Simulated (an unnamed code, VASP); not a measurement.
LiCr: VASP beside the unnamed code

Contents of INCAR:

```
SYSTEM = LiCr
PREC = Accurate
ENCUT = 520
EDIFF = 1E-7
ISMEAR = -1
SIGMA = 0.1
LREAL = .False.
LASPH = .True.
NELM = 150
ALGO = Normal
ISIF = 2
LWAVE = .False.
LCHARG = .False.
ISPIN = 2
MAGMOM = -3 -3 3 3 0 0 0 0
LORBIT = 11
LMAXMIX = 4
GGA = PS
NBANDS = 44
```

Contents of KPOINTS:

```
regular mesh
0
Gamma
  5 5 5
  0 0 0
```

Contents of POSCAR:

```
LiCr
1.0
   -3.0074546800     -3.0074546800     -6.0149093600
    3.0074546800     -3.0074546800      0.0000000000
   -3.0074546800     -3.0074546800      0.0000000000
Cr Li
4 4
Direct
    0.0000000000      0.5000000000      0.5000000000
    0.5000000000      0.0000000000      0.5000000000
    0.7500000000      0.5000000000      0.2500000000
    0.2500000000      0.0000000000      0.2500000000
    0.0000000000      0.0000000000      0.0000000000
    0.5000000000      0.5000000000      0.0000000000
    0.7500000000      0.0000000000      0.7500000000
    0.2500000000      0.5000000000      0.7500000000
```

Input for the unnamed code:

```yaml
crystal:
  lattice:
    - [3.00745468, 3.00745468, 6.01490936]
    - [-3.00745468, 3.00745468, 0.0]
    - [3.00745468, 3.00745468, 0.0]
  atoms:
    - { symbol: Cr, position: [0.0, 0.5, 0.5], spin: -3.0 }
    - { symbol: Cr, position: [0.5, 0.0, 0.5], spin: -3.0 }
    - { symbol: Cr, position: [0.25, 0.5, 0.75], spin: 3.0 }
    - { symbol: Cr, position: [0.75, 0.0, 0.75], spin: 3.0 }
    - { symbol: Li, position: [0.0, 0.0, 0.0] }
    - { symbol: Li, position: [0.5, 0.5, 0.0] }
    - { symbol: Li, position: [0.25, 0.0, 0.25] }
    - { symbol: Li, position: [0.75, 0.5, 0.25] }
kpoints:
  mp_grid: { grid: [5, 5, 5], shift: [0, 0, 0] }
magnetization:
  spin_polarized: true
scf:
  occupations: { method: fermi_dirac }
  mixing: { algorithm: msr1, beta: 0.2 }
hamiltonian:
  pseudopotentials: { kind: paw }
  xc: pbesol
basis:
  ecutwfc: 420
output:
  forces: true
  stress: true
  eigenvalues: true
```

Alike in both runs: task single point; functional PBEsol; k mesh 5 × 5 × 5; collinear spin.

|  | VASP | unnamed code |
| --- | --- | --- |
| version | VASP 6.6.1 | unnamed code |
| potentials or method | VASP PAW PBE potentials, release 64 (Cr_pv, Li_sv), cutoff 520 eV | PAW plane waves |
| occupations | fermi-dirac, width 0.1 eV | fermi-dirac |
| valence electrons in the cell | 60 | 68 |

VASP gave:

| Property | Result |
| --- | --- |
| gap on the k mesh at the Fermi level (eV) | none |
| net moment per atom (μB) | 0.00 |
| size of the moment on the site where the two differ most (μB) | 3.05 |

What did the unnamed code give for the same quantities?

gap on the k mesh at the Fermi level (eV): none; net moment per atom (μB): 0.00; size of the moment on the site where the two differ most (μB): 2.92.

VASP's potentials were made for PBE, not for PBEsol. Site moments also hang on the region over which each program counts them. A gap of «none» marks a metal or a gap that the smearing closes. VASP's potentials hold 60 valence electrons a cell and the unnamed code's 68, so a difference there can come from the potentials and not from the codes.

The k mesh is coarse, so the values compare programs but aren't converged. Noted on VASP's run: the cutoff is under 1.25 times that of the potentials, so the pressure is a little rough.

Cost of the runs:

- unnamed code: 38 s of wall time on 1 thread of an Intel Xeon Platinum 8488C (Sapphire Rapids), started by `dft run input.yaml --threads 1 --pin off --max-ram 2560MiB --backend cpu --events-out ev --progress --plain --runs-dir out`.

Each time is that of a single run on a host shared with other jobs, which can slow it. A run may also have computed things that aren't shown. The unnamed code was a development build.
